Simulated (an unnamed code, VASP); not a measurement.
# Pt: VASP beside the unnamed code

Contents of INCAR:

```
SYSTEM = Pt
PREC = Accurate
ENCUT = 600
EDIFF = 1E-7
ISMEAR = 0
SIGMA = 0.1
LREAL = .FALSE.
LASPH = .TRUE.
NELM = 100
ALGO = Normal
ISIF = 3
LWAVE = .FALSE.
LCHARG = .FALSE.
GGA = PE
IBRION = 2
NSW = 90
EDIFFG = -0.04
```

Contents of KPOINTS:

```
regular mesh
0
G
  6 6 6
  0 0 0
```

POSCAR

```
Pt
1.0
    0.0000000000      2.8738654400      2.8738654400
    2.8738654400      0.0000000000      2.8738654400
    2.8738654400      2.8738654400      0.0000000000
Pt
3
Direct
    0.2500000000      0.2500000000      0.2500000000
    0.7500000000      0.7500000000      0.7500000000
    0.0000000000      0.0000000000      0.0000000000
```

Input for the unnamed code:

```yaml
crystal:
  lattice:
    - [0.0, 2.87386544, 2.87386544]
    - [2.87386544, 0.0, 2.87386544]
    - [2.87386544, 2.87386544, 0.0]
  atoms:
    - { symbol: Pt, position: [0.25, 0.25, 0.25] }
    - { symbol: Pt, position: [0.75, 0.75, 0.75] }
    - { symbol: Pt, position: [0.0, 0.0, 0.0] }
basis:
  ecutwfc: 420
kpoints:
  mp_grid: { grid: [6, 6, 6] }
hamiltonian:
  xc: pbe
scf:
  occupations: { method: gaussian, width: 0.1 }
  lower_state_search: "off"
output:
  forces: true
  stress: true
  eigenvalues: true
relax:
  adjacent_minimum: "off"
  f_tol: 0.04
  max_steps: 70
  cell: { stress_tol: 0.4 }
```

Alike in both runs: task relaxation of cell and atoms; functional PBE; k mesh 6 × 6 × 6; occupations gaussian, width 0.1 eV; no spin polarisation.

|  | VASP | unnamed code |
| --- | --- | --- |
| version | VASP 6.6.1 | unnamed code |
| potentials or method | VASP PAW PBE potentials, release 64 (Pt), cutoff 600 eV | scalar-relativistic, plane waves, PAW |
| valence electrons in the cell | 30 | 54 |

The unnamed code gave:

```
gap on the k mesh at the Fermi level, each at its own relaxed structure (eV) : none
relaxed volume (Å³/atom)                                                     : 18.64
relaxed cell length with the largest relative difference (Å)                 : 4.292
```

What did VASP give for the same quantities?

gap on the k mesh at the Fermi level, each at its own relaxed structure (eV): none; relaxed volume (Å³/atom): 18.60; relaxed cell length with the largest relative difference (Å): 4.289.

A gap of «none» marks a metal or a gap that the smearing closes. VASP's potentials hold 30 valence electrons a cell and the unnamed code's 54, so a difference there can come from the potentials and not from the codes.

Neither program's run includes spin-orbit coupling. Noted on VASP's run: the volume moved by over 15 %.

How long it took:

- unnamed code: 16 s of wall time on 1 thread of an Intel Xeon at 2.5 GHz (Skylake/Cascade Lake), started by `dft run input.yaml --threads 1 --pin off --max-ram 2560MiB --backend cpu --events-out ev --progress --plain --runs-dir out`.

Each run was timed once on a host shared with other jobs, which can slow it. The unnamed code's time covers its whole relaxation, of 5 steps. The unnamed code was a development build. These times show the scale of the cost.
